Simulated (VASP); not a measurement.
# GaSb (I-4m2) in VASP: single point with PBEsol

Aim: the single point of GaSb with PBEsol.

All numbers are computed with VASP 6.6.1; they aren't measurements. Logs are shortened: lines on timing, memory, paths and dates and some standing lists are left out, and cuts for length are marked.

### 1 The cell of the first run

The structure is tetragonal, space group I-4m2 (No. 119). Conventional cell: a = 4.295 Å, b = 4.295 Å, c = 6.144 Å, α = 90.00°, β = 90.00°, γ = 90.00°. Ga (site symmetry -4m2) has 4 Sb at 2.64 Å within 3.5 Å. Sb (site symmetry -4m2) has 4 Ga at 2.64 Å within 3.5 Å.

### 2 Single point, PBEsol

INCAR

```
SYSTEM = GaSb
PREC = Accurate ; ENCUT = 500
EDIFF = 1E-6 ; ISMEAR = 0
SIGMA = 0.01 ; LREAL = .FALSE.
LASPH = .TRUE. ; NELM = 120
ALGO = Normal ; ISIF = 2
LWAVE = .FALSE. ; LCHARG = .TRUE.
GGA = PS ; LELF = .TRUE.
LVHAR = .TRUE. ; NBANDS = 16
GGA_COMPAT = .FALSE.
```

KPOINTS

```
Automatic mesh
0
G
  10 10 10
  0 0 0
```

POSCAR

```
GaSb
1.0
    0.0000000000      3.0373364174      3.0721250291
    3.0373364174      0.0000000000      3.0721250291
    3.0373364174      3.0373364174      0.0000000000
Ga Sb
1 1
Direct
    0.0000000000      0.0000000000      0.0000000000
    0.2500000000      0.2500000000      0.2500000000
```

Potentials or basis: VASP PAW PBE potentials, release 64 (Ga_d, Sb).

The run is started by

```console
$ cat potpaw_PBE.64/Ga_d/POTCAR potpaw_PBE.64/Sb/POTCAR > POTCAR
$ mpirun -np 1 vasp_std > vasp.out
```

OUTCAR:

```text
SYSTEM = GaSb
   PREC = Accurate
   ENCUT = 500
   EDIFF = 1E-6
   ISMEAR = 0
   LREAL = .FALSE.
   LASPH = .TRUE.
   NELM = 120
   ISIF = 2
   GGA = PS

 ion  position               nearest neighbor table
   1  0.000  0.000  0.000-   2 2.64   2 2.64   2 2.64   2 2.64
   2  0.250  0.250  0.250-   1 2.64   1 2.64   1 2.64   1 2.64

  LATTYP: Found a body centered tetragonal cell.
 ALAT       =     4.2954423550
 C/A-ratio  =     1.4304114805

  Lattice vectors:

 A1 = (  -3.0373364174,   0.0000000000,   3.0721250291)
 A2 = (   3.0373364174,   0.0000000000,   3.0721250291)
 A3 = (   0.0000000000,   3.0373364174,  -3.0721250291)

Analysis of symmetry for initial positions (statically):
=====================================================================
 Subroutine PRICEL returns:
 Original cell was already a primitive cell.

 Routine SETGRP: Setting up the symmetry group for a
 body centered tetragonal supercell.

 Subroutine GETGRP returns: Found  8 space group operations
 (whereof  8 operations were pure point group operations)
 out of a pool of 16 trial point group operations.

The static configuration has the point symmetry D_2d.

Analysis of symmetry for dynamics (positions and initial velocities):
=====================================================================
 Subroutine PRICEL returns:
 Original cell was already a primitive cell.

 Routine SETGRP: Setting up the symmetry group for a
 body centered tetragonal supercell.

 Subroutine GETGRP returns: Found  8 space group operations
 (whereof  8 operations were pure point group operations)
 out of a pool of 16 trial point group operations.

The dynamic configuration has the point symmetry D_2d.

 Subroutine INISYM returns: Found  8 space group operations
 (whereof  8 operations are pure point group operations),
 and found     1 'primitive' translations

----------------------------------------------------------------------------------------

                                     Primitive cell

  volume of cell :      56.6832

  direct lattice vectors                    reciprocal lattice vectors
     0.000000000  3.037336417  3.072125029    -0.164617919  0.164617919  0.162753793
     3.037336417  0.000000000  3.072125029     0.164617919 -0.164617919  0.162753793
     3.037336417  3.037336417  0.000000000     0.164617919  0.164617919 -0.162753793

  length of vectors
     4.320111654  4.320111654  4.295442355     0.284054423  0.284054423  0.284054423

  position of ions in fractional coordinates (direct lattice)
     0.000000000  0.000000000  0.000000000
     0.250000000  0.250000000  0.250000000

  ion indices of the primitive-cell ions
   primitive index   ion index
                 1           1
                 2           2

----------------------------------------------------------------------------------------

 KPOINTS: Automatic mesh

Automatic generation of k-mesh.
 Grid dimensions read from file:
 generate k-points for:   10   10   10

 Generating k-lattice:

  Cartesian coordinates                     Fractional coordinates (reciprocal lattice)
    -0.016461792  0.016461792  0.016275379     0.100000000  0.000000000  0.000000000
     0.016461792 -0.016461792  0.016275379     0.000000000  0.100000000  0.000000000
     0.016461792  0.016461792 -0.016275379     0.000000000  0.000000000  0.100000000

  Length of vectors
     0.028405442  0.028405442  0.028405442

  Shift w.r.t. Gamma in fractional coordinates (k-lattice)
     0.000000000  0.000000000  0.000000000

 Subroutine IBZKPT returns following result:
 ===========================================

 Found    102 irreducible k-points:

 Following reciprocal coordinates:
            Coordinates               Weight
  0.000000  0.000000  0.000000      1.000000
  0.100000  0.000000  0.000000      8.000000
  0.200000  0.000000  0.000000      8.000000
  0.300000  0.000000  0.000000      8.000000
  0.400000 -0.000000  0.000000      8.000000
  0.500000  0.000000  0.000000      4.000000
[... 16 lines left out ...]
  0.300000  0.300000  0.000000      2.000000
  0.400000  0.300000  0.000000      8.000000
 [... further k-points ...]
   k-points           NKPTS =    102   k-points in BZ     NKDIM =    102   number of bands    NBANDS=     16
   number of dos      NEDOS =    301   number of ions     NIONS =      2
   total plane-waves  NPLWV =  32768
   dimension x,y,z NGX =    32 NGY =   32 NGZ =   32
   dimension x,y,z NGXF=    64 NGYF=   64 NGZF=   64
   ions per type =               1   1
   NGX,Y,Z   is equivalent  to a cutoff of  12.31, 12.31, 12.38 a.u.
   NGXF,Y,Z  is equivalent  to a cutoff of  24.63, 24.63, 24.77 a.u.
 SYSTEM =  GaSb
   PREC   = accura    normal or accurate (medium, high low for compatibility)
   ISTART =      0    job   : 0-new  1-cont  2-samecut
   ICHARG =      2    charge: 1-file 2-atom 10-const
   ISPIN  =      1    spin polarized calculation?
   LNONCOLLINEAR =      F non collinear calculations
   LSORBIT =      F    spin-orbit coupling
   LASPH  =      T    aspherical Exc in radial PAW
   ENCUT  =  500.0 eV  36.75 Ry    6.06 a.u.   7.88  7.88  7.83*2*pi/ulx,y,z
   NELM   =    120;   NELMIN=  2; NELMDL= -5     # of ELM steps
   EDIFF  = 0.1E-05   stopping-criterion for ELM
   LREAL  =      F    real-space projection
   EDIFFG = 0.1E-04   stopping-criterion for IOM
   NSW    =      0    number of steps for IOM
   IBRION =     -1    ionic relax: 0-MD 1-quasi-New 2-CG
   NFREE  =      0    steps in history (QN), initial steepest desc. (CG)
   ISIF   =      2    stress and relaxation
   ISYM   =      2    0-nonsym 1-usesym 2-fastsym
   POTIM  = 0.5000    time-step for ionic-motion
   TEBEG  =    0.0;   TEEND  =   0.0 temperature during run
   PSTRESS=    0.0 pullay stress
   NELECT =      18.0000    total number of electrons
   NUPDOWN=      -1.0000    fix difference up-down
   EMIN   =  10.00;   EMAX   =-10.00  energy-range for DOS
   EFERMI =   0.00;   METHOD = LEGACY
   ISMEAR =     0;   SIGMA  =   0.01  broadening in eV -4-tet -1-fermi 0-gaus
   EFERMI_NEDOS =   21; number of points for ismear=-14 and -15
   IALGO  =     38    algorithm
   IMIX   =      4    mixing-type and parameters
     AMIX     =   0.40;   BMIX     =  1.00
     AMIX_MAG =   1.60;   BMIX_MAG =  1.00
  volume/ion in A,a.u.               =      28.34       191.26
  Fermi-wavevector in a.u.,A,eV,Ry     =   1.116900  2.110634 16.972786  1.247465
  Thomas-Fermi vector in A             =   2.253518
   LORBIT       =      0    0 simple, 1 ext, 2 COOP (PROOUT), +10 PAW based schemes
   GGA     = PS    functional components
   LHFCALC =     F    Hartree Fock is set to
   AEXX    =    0.0000 exact exchange contribution
   IVDW    =     0    specifies the selected vdW correction
   LEPSILON=     F    determine dielectric tensor
   LRPA    =     F    only Hartree local field effects (RPA)
 non-spin polarized calculation
 Gauss-broadening in eV      SIGMA  =   0.01
  energy-cutoff  :      500.00
  volume of cell :       56.68
 maximum number of plane-waves:      1454
   NGX = 15   NGY = 15   NGZ = 15

 number of electron      17.9999985 magnetization

 Free energy of the ion-electron system (eV)
  ---------------------------------------------------
  ext. energy  EPLUGINS =         0.00000000
  ---------------------------------------------------
  free energy    TOTEN  =        -8.15203654 eV

  energy without entropy =       -8.15203609  energy(sigma->0) =       -8.15203632

 E-fermi :   4.8746     XC(G=0):  -9.3101

 val. band max:        4.8549138437   @ k =   0.0000   0.0000   0.0000
 cond. band min:       4.8925984328   @ k =   0.0000   0.0000   0.0000
 fundamental gap:      0.0376845891
 Fermi energy:         4.8745802705

 k-point     1 :       0.0000    0.0000    0.0000
  band No.  band energies     occupation
      1     -10.1867      2.00000
      2     -10.1852      2.00000
      3     -10.1852      2.00000
      4     -10.1344      2.00000
      5     -10.1333      2.00000
      6      -6.7408      2.00000
[... 8 lines left out ...]
     15      13.3523      0.00000
     16      13.5485      0.00000

 k-point     2 :       0.1000    0.0000    0.0000
  band No.  band energies     occupation
      1     -10.1887      2.00000
      2     -10.1848      2.00000
      3     -10.1840      2.00000
      4     -10.1346      2.00000
      5     -10.1334      2.00000
      6      -6.6364      2.00000
[... 8 lines left out ...]
     15      12.6922      0.00000
     16      12.8418      0.00000

 k-point     3 :       0.2000    0.0000    0.0000
  band No.  band energies     occupation
      1     -10.1962      2.00000
      2     -10.1818      2.00000
      3     -10.1809      2.00000
      4     -10.1349      2.00000
      5     -10.1336      2.00000
      6      -6.3325      2.00000
[... 8 lines left out ...]
     15      12.2968      0.00000
     16      12.3747      0.00000

 k-point     4 :       0.3000    0.0000    0.0000
  band No.  band energies     occupation
      1     -10.2053      2.00000
      2     -10.1783      2.00000
      3     -10.1774      2.00000
      4     -10.1349      2.00000
      5     -10.1334      2.00000
      6      -5.8662      2.00000
[... 8 lines left out ...]
     15      12.6448      0.00000
     16      12.6482      0.00000
[... 324 lines left out ...]
 k-point    22 :      -0.2000    0.2000    0.0000
  band No.  band energies     occupation
      1     -10.2088      2.00000
      2     -10.1759      2.00000
      3     -10.1752      2.00000
      4     -10.1366      2.00000
      5     -10.1331      2.00000
      6      -5.6961      2.00000
[... 8 lines left out ...]
     15      13.5601      0.00000
     16      14.1656      0.00000

 k-point    23 :       0.3000    0.3000    0.0000
  band No.  band energies     occupation
      1     -10.2185      2.00000
      2     -10.1686      2.00000
      3     -10.1686      2.00000
      4     -10.1406      2.00000
      5     -10.1318      2.00000
      6      -5.5553      2.00000
[... 8 lines left out ...]
     15      14.6891      0.00000
     16      14.7107      0.00000

 k-point    24 :       0.4000    0.3000    0.0000
  band No.  band energies     occupation
      1     -10.2238      2.00000
      2     -10.1661      2.00000
      3     -10.1654      2.00000
      4     -10.1418      2.00000
      5     -10.1315      2.00000
      6      -5.1235      2.00000
[... 8 lines left out ...]
     15      15.1805      0.00000
     16      15.2308      0.00000

 [... further k-points ...]
[... 5 lines left out ...]
  --------------------------------------------------------------------------------------
  -------------------------------------------------------------------------------------
  Total        0.2080168      0.2080168      0.0243292      0.0000000     -0.0000000      0.0000000
  in kB        5.8796886      5.8796886      0.6876756      0.0000000     -0.0000000      0.0000000
  external PRESSURE =       4.1490176 kB  Pullay stress =       0.0000000 kB

 VOLUME and BASIS-vectors are now :
 -----------------------------------------------------------------------------
  energy-cutoff  :      500.00
  volume of cell :       56.68
      direct lattice vectors                 reciprocal lattice vectors
     0.000000000  3.037336417  3.072125029    -0.164617919  0.164617919  0.162753793
     3.037336417  0.000000000  3.072125029     0.164617919 -0.164617919  0.162753793
     3.037336417  3.037336417  0.000000000     0.164617919  0.164617919 -0.162753793

 POSITION                                       TOTAL-FORCE (eV/Angst)
 -----------------------------------------------------------------------------------
      0.00000      0.00000      0.00000         0.000000      0.000000     -0.000000
      1.51867      1.51867      1.53606        -0.000000     -0.000000      0.000000
 -----------------------------------------------------------------------------------
    total drift:                               -0.000000     -0.000000      0.000001

  FREE ENERGIE OF THE ION-ELECTRON SYSTEM (eV)
  ---------------------------------------------------
  free  energy   TOTEN  =        -8.1520365448 eV

  energy  without entropy=       -8.1520360894  energy(sigma->0) =       -8.15203632
```

Wall time 73 s (1 thread of Intel Xeon 8481C, shared host); peak memory 0.24 GiB.

What came out:

| Item | Value |
| --- | --- |
| Free energy | -8.1520 eV |
| Pressure | 0.4 GPa |
| Band gap on the k mesh | 0.04 eV |

Stress tensor (GPa, compression positive):
```
0.59 0.00 0.00
0.00 0.59 0.00
0.00 0.00 0.07
```

Caveat: semilocal functionals underestimate gaps, and a narrow one can read as zero; the PAW data sets were made with another functional, which shifts forces and pressure a little; spin-orbit coupling is left out, which moves the levels of the heavy elements. A k mesh can miss the band edges.
